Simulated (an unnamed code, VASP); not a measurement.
MgO: VASP beside the unnamed code

```xyz
2
Lattice="0.0000 2.0816 2.0816 2.0816 0.0000 2.0816 2.0816 2.0816 0.0000" Properties=species:S:1:pos:R:3 pbc="T T T"
Mg    0.0000    0.0000    0.0000
O     2.0816    2.0816    2.0816
```

Alike in both runs: task relaxation of cell and atoms; functional LDA; k mesh 8 × 8 × 8; occupations gaussian, width 0.02 eV; no spin polarisation.

|  | VASP | unnamed code |
| --- | --- | --- |
| version | VASP 6.6.1 | unnamed code |
| potentials or method | VASP PAW LDA potentials, release 64 (Mg, O), cutoff 600 eV | scalar-relativistic, plane waves, PAW |
| valence electrons in the cell | 8 | 16 |

The unnamed code gave:

| Item | Value |
| --- | --- |
| gap on the k mesh at the Fermi level, each at its own relaxed structure (eV) | 5.03 |
| relaxed volume (Å³/atom) | 9.00 |
| relaxed cell length with the largest relative difference (Å) | 2.942 |

Q: What did VASP give for the same quantities?

A: gap on the k mesh at the Fermi level, each at its own relaxed structure (eV): 5.15; relaxed volume (Å³/atom): 8.89; relaxed cell length with the largest relative difference (Å): 2.930.

LDA's correlation is that of Perdew and Zunger in VASP and of Perdew and Wang (1992) in the unnamed code. VASP's potentials hold 8 valence electrons a cell and the unnamed code's 16, so a difference there can come from the potentials and not from the codes.

Time and hardware:

- unnamed code: 1.3 s of wall time on 3 threads of an Intel Xeon at 2.3 GHz, started by `dft run input.yaml --threads 3 --pin off --max-ram 6144MiB --backend cpu --events-out ev --progress --plain --runs-dir out`.

Each time is that of a single run on a host shared with other jobs, which can slow it. The unnamed code's time covers its whole relaxation, of 4 steps. The unnamed code was a development build. These times show the scale of the cost.
